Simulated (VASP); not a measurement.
Write the native input for VASP 6.6.1 that does the following.

| Item | Value |
| --- | --- |
| Task | electric field gradients |
| Functional | PBEsol |
| Potentials or basis | VASP PAW PBE potentials, release 64 (W_sv) |
| Cutoff | 400 eV |
| k mesh | 14 × 14 × 14 |
| Occupations | fermi-dirac, width 0.05 eV |
| Spin | no spin polarisation |
| Dipole correction | no |
| Further INCAR settings | ALGO = Normal; EDIFF = 1e-08; NBANDS = 13 |

The structure of W lies in POSCAR:

```
W
1.0
    0.0000000000      2.0300000000      2.0097000000
    2.0300000000      0.0000000000      2.0097000000
    2.0300000000      2.0300000000      0.0000000000
W
1
Direct
    0.0000000000      0.0000000000      0.0000000000
```

This cell differs from its parent crystal: zz strain of -1 %.

One way to write it, as run:

INCAR

```
ALGO = Normal
EDIFF = 1E-8
ENCUT = 400
GGA = PS
GGA_COMPAT = F
ISIF = 2
ISMEAR = -1
LASPH = T
LCHARG = F
LEFG = T
LREAL = F
LWAVE = F
NBANDS = 13
NELM = 120
PREC = Accurate
SIGMA = 0.05
```

KPOINTS

```
k-points
0
Gamma
  14 14 14
```

Potentials or basis: VASP PAW PBE potentials, release 64 (W_sv).

Launch:

```sh
$ cat potpaw_PBE.64/W_sv/POTCAR > POTCAR
$ mpirun -np 1 vasp_std > vasp.out
```

Results of the run:

```
Pressure                                : -9.6 GPa
Band gap on the k mesh                  : zero (bands 7 and 8 overlap by 3.65 eV)
Largest electric field gradient by atom : W +5.5 V/Å²
```

Caveat: the cell differs from its parent crystal (zz strain of -1 %); the cell stands under tension; without QUAD_EFG the Cq values of the log hold for a quadrupole moment of 1 mb, not for the nuclei; the PAW data sets were made with another functional, which shifts forces and pressure a little; spin-orbit coupling is left out, which moves the levels of the heavy elements.

It took 57 s on 1 thread of Intel(R) Xeon(R) Processor (Emerald Rapids) (shared host), peak memory 0.15 GiB.
